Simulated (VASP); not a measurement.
A run of VASP 6.6.1 is set up as follows.

Contents of INCAR:

```
SYSTEM = BaF2
ALGO     = Normal         ! electronic algorithm
EDIFF    = 1E-6           ! SCF threshold, eV
ENCUT    = 600            ! plane-wave cutoff, eV
GGA      = PE             ! functional
GGA_COMPAT= .FALSE.      
ISIF     = 2              ! what is computed and relaxed
ISMEAR   = 0              ! smearing method
LASPH    = .TRUE.         ! aspherical terms in the spheres
LCHARG   = .FALSE.        ! write CHGCAR
LREAL    = .FALSE.        ! projectors in reciprocal space
LWAVE    = .FALSE.        ! write WAVECAR
NBANDS   = 19             ! bands
NELM     = 120            ! most SCF steps
PREC     = Accurate       ! precision mode
SIGMA    = 0.02           ! smearing width, eV
```

KPOINTS

```
k-points
0
G
  6 6 6
  0 0 0
```

Contents of POSCAR:

```
BaF2
1.0
    0.0000000000      3.1232142270      3.1232142270
    3.1232142270      0.0000000000      3.1232142270
    3.1232142270      3.1232142270      0.0000000000
Ba F
1 2
Direct
    0.0000000000      0.0000000000      0.0000000000
    0.2500000000      0.2500000000      0.2500000000
    0.7500000000      0.7500000000      0.7500000000
```

Potentials or basis: VASP PAW PBE potentials, release 64 (Ba_sv, F).

Command:

```sh
$ cat potpaw_PBE.64/Ba_sv/POTCAR potpaw_PBE.64/F/POTCAR > POTCAR
$ mpirun -np 1 vasp_std > vasp.out
```

Task: What does it give for the band gap on the k mesh?

Result: 6.68 eV (least direct gap 6.73 eV).

Task: Predict the pressure.

Result: 0.9 GPa.

Caveat: spin-orbit coupling is left out, which moves the levels of the heavy elements. A k mesh can miss the band edges.

The PBE single point behind this (3 atoms in its input) took 18 s of wall time on one MPI rank of Intel Xeon Platinum 8259CL (Skylake/Cascade Lake). The host was shared with other jobs.
